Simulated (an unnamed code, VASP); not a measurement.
One calculation of ZnS, two programs

Contents of POSCAR:

```
ZnS
1.0
    3.8067217473      0.0000000000      0.0000000000
   -1.9033608736      3.2967177383      0.0000000000
    0.0000000000      0.0000000000      6.2457351521
Zn S
2 2
Direct
    0.3333333333      0.6666666667     -0.0306365113
    0.6666666667      0.3333333333      0.5053880710
    0.3333333333      0.6666666667      0.3796119290
    0.6666666667      0.3333333333      0.8796119290
```

Contents of INCAR.step1:

```
SYSTEM = ZnS
ALGO     = Normal         ! electronic algorithm
EDIFF    = 1E-4           ! SCF threshold, eV
ENCUT    = 520            ! plane-wave cutoff, eV
GGA      = PE             ! functional
ISMEAR   = 0              ! smearing method
LASPH    = .TRUE.         ! aspherical terms in the spheres
LCHARG   = .FALSE.        ! write CHGCAR
LREAL    = .FALSE.        ! projectors in reciprocal space
LWAVE    = .TRUE.         ! write WAVECAR
NBANDS   = 26             ! bands
NELM     = 60             ! most SCF steps
PREC     = Accurate       ! precision mode
SIGMA    = 0.05           ! smearing width, eV
```

Contents of INCAR.step2:

```
SYSTEM = ZnS
ALGO     = Normal         ! electronic algorithm
EDIFF    = 1E-6           ! SCF threshold, eV
ENCUT    = 520            ! plane-wave cutoff, eV
ISIF     = 2              ! what is computed and relaxed
ISMEAR   = 0              ! smearing method
ISTART   = 1            
LASPH    = .TRUE.         ! aspherical terms in the spheres
LCHARG   = .FALSE.        ! write CHGCAR
LMIXTAU  = .TRUE.       
LREAL    = .FALSE.        ! projectors in reciprocal space
LWAVE    = .FALSE.        ! write WAVECAR
METAGGA  = R2SCAN         ! meta-GGA
NBANDS   = 26             ! bands
NELM     = 60             ! most SCF steps
PREC     = Accurate       ! precision mode
SIGMA    = 0.05           ! smearing width, eV
```

KPOINTS

```
k-points
0
G
  6 6 4
  0 0 0
```

Input for the unnamed code:

```yaml
crystal:
  lattice:
    - [3.8067217473, 0.0, 0.0]
    - [-1.9033608736, 3.2967177383, 0.0]
    - [0.0, 0.0, 6.2457351521]
  atoms:
    - { symbol: Zn, position: [0.3333333333, 0.6666666667, -0.0306365113] }
    - { symbol: Zn, position: [0.6666666667, 0.3333333333, 0.505388071] }
    - { symbol: S, position: [0.3333333333, 0.6666666667, 0.379611929] }
    - { symbol: S, position: [0.6666666667, 0.3333333333, 0.879611929] }
basis:
  ecutwfc: 500
kpoints:
  mp_grid: { grid: [6, 6, 4] }
hamiltonian:
  xc: r2scan
scf:
  occupations: { method: gaussian, width: 0.05 }
output:
  forces: true
  stress: true
  eigenvalues: true
  write_density: true
  write_potential: true
  elf: true
  volumetric_format: npy
```

Alike in both runs: task single point; functional r2SCAN; k mesh 6 × 6 × 4; occupations gaussian, width 0.05 eV; no spin polarisation.

```csv
,VASP,unnamed code
version,VASP 6.6.1,unnamed code
potentials or method,"VASP PAW PBE potentials, release 64 (Zn, S)","scalar-relativistic, plane waves, PAW"
plane-wave cutoff (eV),520,500
valence electrons in the cell,36,36
```

The unnamed code gave:

- gap on the k mesh at the Fermi level (eV): 2.63
- least direct gap on the mesh (eV): 2.63
- pressure (GPa): 0.7
- traceless stress, the component that is largest in VASP (GPa): -2.01
- rms of the force components (eV/Å): 0.376

**Question.** Which values does VASP return?

**Answer.** gap on the k mesh at the Fermi level (eV): 2.63; least direct gap on the mesh (eV): 2.63; pressure (GPa): 0.8; traceless stress, the component that is largest in VASP (GPa): -2.04; rms of the force components (eV/Å): 0.380.

VASP's potentials were made for PBE, not for r2SCAN. Atom by atom the forces differ by 0.004 eV/Å (rms over components).

Cost of the runs:

|  | unnamed code | VASP |
| --- | --- | --- |
| wall time | 7.5 s | not given |
| run on | 2 threads | 1 core |
| processor | Arm Neoverse V2 | Intel Xeon 6975P-C (Granite Rapids) |
| launch command | `dft run input.yaml --threads 2 --pin off --max-ram 5120MiB --backend cpu --events-out ev --progress --plain --runs-dir out` | `mpirun -np 1 vasp_std > vasp.out` |

Each time is that of a single run on a shared host, so it is rough. A time includes anything else that the run computed. The unnamed code was a development build. These times show the scale of the cost.
